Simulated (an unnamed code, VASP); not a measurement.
## One calculation of Al, two programs

INCAR

```
SYSTEM = Al
  PREC = Accurate
  ENCUT = 600
  EDIFF = 1E-6
  ISMEAR = 0
  SIGMA = 0.1
  LREAL = .FALSE.
  LASPH = .TRUE.
  NELM = 60
  ALGO = Fast
  ISIF = 3
  LWAVE = .FALSE.
  LCHARG = .FALSE.
  GGA = PE
  IBRION = 2
  NSW = 90
  EDIFFG = -0.04
```

The input KPOINTS:

```
regular mesh
0
G
  4 4 4
  0 0 0
```

POSCAR

```
Al
1.0
    5.3260922400      0.0000000000      0.0000000000
    0.0000000000      6.7580050900      0.0000000000
    0.0000000000      0.0000000000      4.8855304600
Al
8
Direct
    0.4649563700      0.0000000000      0.7499664400
    0.0350436300      0.0000000000      0.7499664400
    0.5350436300      0.0000000000      0.2500335600
    0.9649563700      0.0000000000      0.2500335600
    0.0000000000      0.3171946500      0.0000000000
    0.5000000000      0.6828053500      0.0000000000
    0.0000000000      0.6828053500      0.0000000000
    0.5000000000      0.3171946500      0.0000000000
```

Input for the unnamed code:

```yaml
crystal:
  lattice:
    - [5.32609224, 0.0, 0.0]
    - [0.0, 6.75800509, 0.0]
    - [0.0, 0.0, 4.88553046]
  atoms:
    - { symbol: Al, position: [0.46495637, 0.0, 0.74996644] }
    - { symbol: Al, position: [0.03504363, 0.0, 0.74996644] }
    - { symbol: Al, position: [0.53504363, 0.0, 0.25003356] }
    - { symbol: Al, position: [0.96495637, 0.0, 0.25003356] }
    - { symbol: Al, position: [0.0, 0.31719465, 0.0] }
    - { symbol: Al, position: [0.5, 0.68280535, 0.0] }
    - { symbol: Al, position: [0.0, 0.68280535, 0.0] }
    - { symbol: Al, position: [0.5, 0.31719465, 0.0] }
basis:
  ecutwfc: 420
kpoints:
  mp_grid: { grid: [4, 4, 4] }
hamiltonian:
  xc: pbe
scf:
  occupations: { method: gaussian, width: 0.1 }
  lower_state_search: "off"
output:
  forces: true
  stress: true
  eigenvalues: true
relax:
  adjacent_minimum: "off"
  f_tol: 0.04
  max_steps: 70
  cell: { stress_tol: 0.4 }
```

Alike in both runs: task relaxation of cell and atoms; functional PBE; k mesh 4 × 4 × 4; occupations gaussian, width 0.1 eV; no spin polarisation.

```csv
,VASP,unnamed code
version,VASP 6.6.1,unnamed code
potentials or method,"VASP PAW PBE potentials, release 64 (Al), cutoff 600 eV","scalar-relativistic, plane waves, PAW"
valence electrons in the cell,24,24
```

The unnamed code gave:

```
gap on the k mesh at the Fermi level, each at its own relaxed structure (eV) : none
relaxed volume (Å³/atom)                                                     : 26.91
relaxed cell length with the largest relative difference (Å)                 : 5.645
```

Task: What did VASP give for the same quantities?

Result: gap on the k mesh at the Fermi level, each at its own relaxed structure (eV): none; relaxed volume (Å³/atom): 27.01; relaxed cell length with the largest relative difference (Å): 5.687.

A gap of «none» marks a metal or a gap that the smearing closes.

Noted on VASP's run: the volume moved by over 15 %.

Cost of the runs:

- unnamed code: 104 s of wall time on 1 thread of an AMD EPYC 7R43 (Zen 3), started by `dft run input.yaml --threads 1 --pin off --max-ram 2560MiB --backend cpu --events-out ev --progress --plain --runs-dir out`.

Each run was timed once on a host shared with other jobs, which can slow it. The unnamed code's time covers its whole relaxation, of 12 steps. The unnamed code was a development build. These times show the scale of the cost.
